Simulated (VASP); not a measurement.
The system is SnSe2.

```
Sn Se
1.0
     3.83930    0.00000    0.00000
    -1.91965    3.32493    0.00000
     0.00000    0.00000    6.04685
Sn Se
1 2
Direct
  0.00000 0.00000 0.00000
  0.33333 0.66667 0.26381
  0.66667 0.33333 0.73619
```

Base run:

- Program: VASP 6.6.1
- Functional: PBE
- Dispersion: D3(BJ)
- Potentials or basis: VASP PAW PBE potentials, release 64 (Sn_d, Se)
- Cutoff: 500 eV
- k mesh: 8 × 8 × 4
- Occupations: gaussian, width 0.05 eV
- Spin: no spin polarisation

Its results: band gap on the k mesh 0.61 eV (least direct gap 0.86 eV); pressure -0.1 GPa.

**Question.** The run is repeated on the same cell with these changes: dispersion from D3(BJ) to none. What comes out?

**Answer.** Band gap on the k mesh 0.61 eV (least direct gap 0.86 eV); pressure 2.3 GPa.

Dispersion adds attraction, which lowers the pressure at fixed volume and, as a term added to the energy, leaves the levels alone.

Caveats: semilocal functionals underestimate gaps, and a narrow one can read as zero; spin-orbit coupling is left out, which moves the levels of the heavy elements; this functional lacks dispersion, which binds layers or chains, so the pressure and a relaxed spacing across them are unreliable (at least some runs).

A k mesh can miss the band edges.

Wall-clock times with 3 atoms in the input: PBE single point, 27 s on one MPI rank of Intel Xeon (Emerald Rapids); PBE+D3(BJ) single point, 27 s on one MPI rank of Intel Xeon 8481C. Launch command: `mpirun -np 1 vasp_std > vasp.out`. Each time covers all that its run computed. The hosts were shared, so the times are rough.
